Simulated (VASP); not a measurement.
# Ge (R-3m) in VASP: single point with PBE

Aim: the single point of Ge with PBE.

Everything below comes from runs of VASP 6.6.1. Logs are shortened: lines on timing, memory, paths and dates and some standing lists are left out, and cuts for length are marked.

## Step 1: The cell of the first run

It takes space group R-3m (No. 166, trigonal). Conventional cell: a = 4.131 Å, b = 4.131 Å, c = 19.536 Å, α = 90.00°, β = 90.00°, γ = 120.00°. Within 3.3 Å of Ge (site symmetry 3m) lie 5 Ge at 2.53 to 3.02 Å. Ge (site symmetry 3m) has 7 Ge at 2.53 to 3.24 Å within 3.3 Å.

## Step 2: Single point, PBE

Contents of INCAR:

```
PREC = Accurate
ENCUT = 520
EDIFF = 1E-7
ISMEAR = 0
SIGMA = 0.1
LREAL = False
LASPH = True
NELM = 80
ALGO = Normal
ISIF = 2
LWAVE = False
LCHARG = False
GGA = PE
NBANDS = 36
```

Contents of KPOINTS:

```
regular mesh
0
Gamma
  12 12 12
```

Contents of POSCAR:

```
Ge
1.0
    2.0655716895      1.1925583710      6.5119398108
   -2.0655716895      1.1925583710      6.5119398108
    0.0000000000     -2.3851167419      6.5119398108
Ge
4
Direct
    0.9320335947      0.9320335947      0.9320335947
    0.2226287849      0.2226287849      0.2226287849
    0.7773712151      0.7773712151      0.7773712151
    0.0679664053      0.0679664053      0.0679664053
```

Potentials or basis: VASP PAW PBE potentials, release 64 (Ge_d).

Run with:

```console
$ cat potpaw_PBE.64/Ge_d/POTCAR > POTCAR
$ mpirun -np 1 vasp_std > vasp.out
```

OUTCAR:

```text
PREC = Accurate
   ENCUT = 520
   EDIFF = 1E-7
   ISMEAR = 0
   LREAL = False
   LASPH = True
   NELM = 80
   ISIF = 2
   GGA = PE

 ion  position               nearest neighbor table
   1  0.932  0.932  0.932-   2 2.53   2 2.53   2 2.53   4 2.66
   2  0.223  0.223  0.223-   1 2.53   1 2.53   1 2.53
   3  0.777  0.777  0.777-   4 2.53   4 2.53   4 2.53
   4  0.068  0.068  0.068-   3 2.53   3 2.53   3 2.53   1 2.66

  LATTYP: Found a trigonal (rhomboedric) cell.
 ALAT       =     6.9349940139
 COS(alpha) =     0.8225735514

  Lattice vectors:

 A1 = (   2.0655716895,   1.1925583710,   6.5119398108)
 A2 = (  -2.0655716895,   1.1925583710,   6.5119398108)
 A3 = (   0.0000000000,  -2.3851167419,   6.5119398108)

Analysis of symmetry for initial positions (statically):
=====================================================================
 Subroutine PRICEL returns:
 Original cell was already a primitive cell.

 Routine SETGRP: Setting up the symmetry group for a
 trigonal (rhombohedral) supercell.

 Subroutine GETGRP returns: Found 12 space group operations
 (whereof 12 operations were pure point group operations)
 out of a pool of 12 trial point group operations.

The static configuration has the point symmetry D_3d.

Analysis of symmetry for dynamics (positions and initial velocities):
=====================================================================
 Subroutine PRICEL returns:
 Original cell was already a primitive cell.

 Routine SETGRP: Setting up the symmetry group for a
 trigonal (rhombohedral) supercell.

 Subroutine GETGRP returns: Found 12 space group operations
 (whereof 12 operations were pure point group operations)
 out of a pool of 12 trial point group operations.

The dynamic configuration has the point symmetry D_3d.

 Subroutine INISYM returns: Found 12 space group operations
 (whereof 12 operations are pure point group operations),
 and found     1 'primitive' translations

----------------------------------------------------------------------------------------

                                     Primitive cell

  volume of cell :      96.2457

  direct lattice vectors                    reciprocal lattice vectors
     2.065571690  1.192558371  6.511939811     0.242063736  0.139755563  0.051188024
    -2.065571690  1.192558371  6.511939811    -0.242063736  0.139755563  0.051188024
     0.000000000 -2.385116742  6.511939811     0.000000000 -0.279511126  0.051188024

  length of vectors
     6.934994014  6.934994014  6.934994014     0.284159609  0.284159609  0.284159609

  position of ions in fractional coordinates (direct lattice)
     0.932033595  0.932033595  0.932033595
     0.222628785  0.222628785  0.222628785
     0.777371215  0.777371215  0.777371215
     0.067966405  0.067966405  0.067966405

  ion indices of the primitive-cell ions
   primitive index   ion index
                 1           1
                 2           2
                 3           3
                 4           4

----------------------------------------------------------------------------------------

 KPOINTS: regular mesh

Automatic generation of k-mesh.
 Grid dimensions read from file:
 generate k-points for:   12   12   12

 Generating k-lattice:

  Cartesian coordinates                     Fractional coordinates (reciprocal lattice)
     0.020171978  0.011646297  0.004265669     0.083333333  0.000000000 -0.000000000
    -0.020171978  0.011646297  0.004265669     0.000000000  0.083333333 -0.000000000
     0.000000000 -0.023292594  0.004265669     0.000000000  0.000000000  0.083333333

  Length of vectors
     0.023679967  0.023679967  0.023679967

  Shift w.r.t. Gamma in fractional coordinates (k-lattice)
     0.000000000  0.000000000  0.000000000

 Subroutine IBZKPT returns following result:
 ===========================================

 Found    189 irreducible k-points:

 Following reciprocal coordinates:
            Coordinates               Weight
  0.000000  0.000000  0.000000      1.000000
  0.083333 -0.000000 -0.000000      6.000000
  0.166667  0.000000 -0.000000      6.000000
  0.250000 -0.000000  0.000000      6.000000
  0.333333 -0.000000 -0.000000      6.000000
  0.416667  0.000000  0.000000      6.000000
[... 16 lines left out ...]
  0.500000  0.166667 -0.000000     12.000000
 -0.416667  0.166667 -0.000000     12.000000
 [... further k-points ...]
   k-points           NKPTS =    189   k-points in BZ     NKDIM =    189   number of bands    NBANDS=     36
   number of dos      NEDOS =    301   number of ions     NIONS =      4
   total plane-waves  NPLWV = 157464
   dimension x,y,z NGX =    54 NGY =   54 NGZ =   54
   dimension x,y,z NGXF=   108 NGYF=  108 NGZF=  108
   ions per type =               4
   NGX,Y,Z   is equivalent  to a cutoff of  12.94, 12.94, 12.94 a.u.
   NGXF,Y,Z  is equivalent  to a cutoff of  25.89, 25.89, 25.89 a.u.
 SYSTEM =  unknown system
   PREC   = accura    normal or accurate (medium, high low for compatibility)
   ISTART =      0    job   : 0-new  1-cont  2-samecut
   ICHARG =      2    charge: 1-file 2-atom 10-const
   ISPIN  =      1    spin polarized calculation?
   LNONCOLLINEAR =      F non collinear calculations
   LSORBIT =      F    spin-orbit coupling
   LASPH  =      T    aspherical Exc in radial PAW
   ENCUT  =  520.0 eV  38.22 Ry    6.18 a.u.  12.89 12.89 12.89*2*pi/ulx,y,z
   NELM   =     80;   NELMIN=  2; NELMDL= -5     # of ELM steps
   EDIFF  = 0.1E-06   stopping-criterion for ELM
   LREAL  =      F    real-space projection
   EDIFFG = 0.1E-05   stopping-criterion for IOM
   NSW    =      0    number of steps for IOM
   IBRION =     -1    ionic relax: 0-MD 1-quasi-New 2-CG
   NFREE  =      0    steps in history (QN), initial steepest desc. (CG)
   ISIF   =      2    stress and relaxation
   ISYM   =      2    0-nonsym 1-usesym 2-fastsym
   POTIM  = 0.5000    time-step for ionic-motion
   TEBEG  =    0.0;   TEEND  =   0.0 temperature during run
   PSTRESS=    0.0 pullay stress
   NELECT =      56.0000    total number of electrons
   NUPDOWN=      -1.0000    fix difference up-down
   EMIN   =  10.00;   EMAX   =-10.00  energy-range for DOS
   EFERMI =   0.00;   METHOD = LEGACY
   ISMEAR =     0;   SIGMA  =   0.10  broadening in eV -4-tet -1-fermi 0-gaus
   EFERMI_NEDOS =   21; number of points for ismear=-14 and -15
   IALGO  =     38    algorithm
   IMIX   =      4    mixing-type and parameters
     AMIX     =   0.40;   BMIX     =  1.00
     AMIX_MAG =   1.60;   BMIX_MAG =  1.00
  volume/ion in A,a.u.               =      24.06       162.37
  Fermi-wavevector in a.u.,A,eV,Ry     =   1.366712  2.582711 25.414343  1.867902
  Thomas-Fermi vector in A             =   2.492828
   LORBIT       =      0    0 simple, 1 ext, 2 COOP (PROOUT), +10 PAW based schemes
   GGA     = PE    functional components
   LHFCALC =     F    Hartree Fock is set to
   AEXX    =    0.0000 exact exchange contribution
   IVDW    =     0    specifies the selected vdW correction
   LEPSILON=     F    determine dielectric tensor
   LRPA    =     F    only Hartree local field effects (RPA)
 non-spin polarized calculation
 Gauss-broadening in eV      SIGMA  =   0.10
  energy-cutoff  :      520.00
  volume of cell :       96.25
 maximum number of plane-waves:      2620
 NGX is ok and might be reduce to    54
   NGX = 25   NGY = 25   NGZ = 25

 number of electron      56.0000009 magnetization

 Free energy of the ion-electron system (eV)
  ---------------------------------------------------
  ext. energy  EPLUGINS =         0.00000000
  ---------------------------------------------------
  free energy    TOTEN  =       -17.01003824 eV

  energy without entropy =      -17.00134837  energy(sigma->0) =      -17.00569330

 E-fermi :   4.3390     XC(G=0):  -9.7270

 val. band max:        4.3343520448   @ k =   0.3333   0.1667   0.0833
 cond. band min:       4.3427814674   @ k =  -0.1667  -0.1667   0.0833
 fundamental gap:      0.0084294226
 Fermi energy:         4.3389741564

 k-point     1 :       0.0000    0.0000    0.0000
  band No.  band energies     occupation
      1     -20.3717      2.00000
      2     -20.3717      2.00000
      3     -20.3581      2.00000
      4     -20.3581      2.00000
      5     -20.3285      2.00000
      6     -20.3237      2.00000
[... 28 lines left out ...]
     35       8.4270      0.00000
     36       9.2355      0.00000

 k-point     2 :       0.0833   -0.0000   -0.0000
  band No.  band energies     occupation
      1     -20.3730      2.00000
      2     -20.3728      2.00000
      3     -20.3589      2.00000
      4     -20.3584      2.00000
      5     -20.3319      2.00000
      6     -20.3258      2.00000
[... 28 lines left out ...]
     35       8.6759      0.00000
     36       8.8749      0.00000

 k-point     3 :       0.1667    0.0000   -0.0000
  band No.  band energies     occupation
      1     -20.3746      2.00000
      2     -20.3745      2.00000
      3     -20.3619      2.00000
      4     -20.3599      2.00000
      5     -20.3386      2.00000
      6     -20.3253      2.00000
[... 28 lines left out ...]
     35       8.7234      0.00000
     36       9.2808      0.00000

 k-point     4 :       0.2500   -0.0000    0.0000
  band No.  band energies     occupation
      1     -20.3756      2.00000
      2     -20.3736      2.00000
      3     -20.3648      2.00000
      4     -20.3626      2.00000
      5     -20.3457      2.00000
      6     -20.3245      2.00000
[... 28 lines left out ...]
     35       9.3829      0.00000
     36       9.9215      0.00000

 k-point     5 :       0.3333   -0.0000   -0.0000
  band No.  band energies     occupation
      1     -20.3753      2.00000
      2     -20.3710      2.00000
      3     -20.3654      2.00000
      4     -20.3639      2.00000
      5     -20.3521      2.00000
      6     -20.3265      2.00000
[... 655 lines left out ...]
 k-point    22 :       0.4167    0.1667    0.0000
  band No.  band energies     occupation
      1     -20.3784      2.00000
      2     -20.3743      2.00000
      3     -20.3722      2.00000
      4     -20.3566      2.00000
      5     -20.3509      2.00000
      6     -20.3280      2.00000
[... 28 lines left out ...]
     35       9.6203      0.00000
     36      10.9246      0.00000

 k-point    23 :       0.5000    0.1667   -0.0000
  band No.  band energies     occupation
      1     -20.3785      2.00000
      2     -20.3766      2.00000
      3     -20.3717      2.00000
      4     -20.3547      2.00000
      5     -20.3511      2.00000
      6     -20.3337      2.00000
[... 28 lines left out ...]
     35      10.5322      0.00000
     36      11.2811      0.00000

 k-point    24 :      -0.4167    0.1667   -0.0000
  band No.  band energies     occupation
      1     -20.3781      2.00000
      2     -20.3775      2.00000
      3     -20.3709      2.00000
      4     -20.3572      2.00000
      5     -20.3493      2.00000
      6     -20.3359      2.00000
[... 28 lines left out ...]
     35      11.1254      0.00000
     36      11.5160      0.00000

 [... further k-points ...]
[... 5 lines left out ...]
  --------------------------------------------------------------------------------------
  -------------------------------------------------------------------------------------
  Total       -0.0375874     -0.0375874     -0.0216308      0.0000000     -0.0000000     -0.0000000
  in kB       -0.6257076     -0.6257076     -0.3600814      0.0000000     -0.0000000     -0.0000000
  external PRESSURE =      -0.5371656 kB  Pullay stress =       0.0000000 kB

 VOLUME and BASIS-vectors are now :
 -----------------------------------------------------------------------------
  energy-cutoff  :      520.00
  volume of cell :       96.25
      direct lattice vectors                 reciprocal lattice vectors
     2.065571690  1.192558371  6.511939811     0.242063736  0.139755563  0.051188024
    -2.065571690  1.192558371  6.511939811    -0.242063736  0.139755563  0.051188024
     0.000000000 -2.385116742  6.511939811     0.000000000 -0.279511126  0.051188024

 POSITION                                       TOTAL-FORCE (eV/Angst)
 -----------------------------------------------------------------------------------
      0.00000      0.00000     18.20804         0.000000      0.000000      0.004724
      0.00000      0.00000      4.34924         0.000000     -0.000000     -0.000315
      0.00000      0.00000     15.18658         0.000000      0.000000      0.000315
      0.00000      0.00000      1.32778         0.000000     -0.000000     -0.004724
 -----------------------------------------------------------------------------------
    total drift:                               -0.000000     -0.000000      0.000000

  FREE ENERGIE OF THE ION-ELECTRON SYSTEM (eV)
  ---------------------------------------------------
  free  energy   TOTEN  =       -17.0100382385 eV

  energy  without entropy=      -17.0013483680  energy(sigma->0) =      -17.00569330
```

Run time: 18 min. Hardware: 1 thread of Intel Xeon Platinum 8559C (Emerald Rapids), shared host; peak memory 0.69 GiB.

Results:

* Free energy: -17.0100 eV
* Pressure: -0.1 GPa
* Largest force: 0.005 eV/Å
* Band gap on the k mesh: zero (bands 28 and 29 overlap by 1.96 eV)

Forces in eV/Å, atoms in the order of the input:
```
Ge   0.000  0.000  0.005
Ge   0.000  0.000  0.000
Ge   0.000  0.000  0.000
Ge   0.000  0.000 -0.005
```

Levels at points of the mesh, in eV from the Fermi level:
```tsv
k point	band 25	band 26	band 27	band 28	band 29	band 30	band 31	band 32
(0.00, 0.00, 0.00)	-1.10	-1.10	-0.50	-0.50	-0.16	2.47	2.74	2.74
(0.50, 0.00, 0.00)	-3.54	-2.50	-1.90	-1.39	0.26	1.27	1.97	3.98
(0.50, 0.50, 0.00)	-2.94	-2.69	-2.20	-1.13	-0.17	1.59	1.91	3.65
(0.50, 0.50, 0.50)	-1.46	-1.46	-0.91	0.15	0.15	0.37	2.98	2.98
```
